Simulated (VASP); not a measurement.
Input of a VASP 6.6.1 run:

INCAR

```
SYSTEM = HfSiO4
ALGO = Normal
EDIFF = 1E-6
ENCUT = 600
GGA = PE
GGA_COMPAT = .FALSE.
ISIF = 2
ISMEAR = 0
LASPH = .TRUE.
LCHARG = .TRUE.
LELF = .TRUE.
LREAL = .FALSE.
LVHAR = .TRUE.
LWAVE = .FALSE.
NBANDS = 50
NELM = 120
PREC = Accurate
SIGMA = 0.02
```

The input KPOINTS:

```
k-points
0
G
  6 6 6
  0 0 0
```

POSCAR

```
HfSiO4
1.0
   -3.2077333284      3.2077333284      2.9361318250
    3.2077333284     -3.2077333284      2.9361318250
    3.2077333284      3.2077333284     -2.9361318250
Hf Si O
2 2 8
Direct
    0.0000000000      0.0000000000      0.0000000000
    0.7500000000      0.2500000000      0.5000000000
    0.5000000000      0.5000000000      0.0000000000
    0.2500000000      0.7500000000      0.5000000000
    0.1326485808      0.3197159090      0.8129326718
    0.5067832371      0.3197159090      0.1870673282
    0.2432167629      0.9302840910      0.3129326718
    0.6173514192      0.9302840910      0.6870673282
    0.6802840910      0.8673514192      0.1870673282
    0.6802840910      0.4932167629      0.8129326718
    0.0697159090      0.3826485808      0.3129326718
    0.0697159090      0.7567832371      0.6870673282
```

Potentials or basis: VASP PAW PBE potentials, release 64 (Hf_pv, Si, O).

Command:

```console
$ cat potpaw_PBE.64/Hf_pv/POTCAR potpaw_PBE.64/Si/POTCAR potpaw_PBE.64/O/POTCAR > POTCAR
$ mpirun -np 1 vasp_std > vasp.out
```

**Question.** Predict the largest force.

**Answer.** 0.208 eV/Å.

**Question.** Estimate the pressure.

**Answer.** 22.6 GPa.

Stress tensor (GPa, compression positive):
```
22.49  0.00  0.00
 0.00 22.49  0.00
 0.00  0.00 22.88
```

Caveat: the cell stands under pressure.

The PBE single point behind this (12 atoms in its input) took 7.4 min (wall time) on one MPI rank of virtual AMD Turin. The host was shared with other jobs.
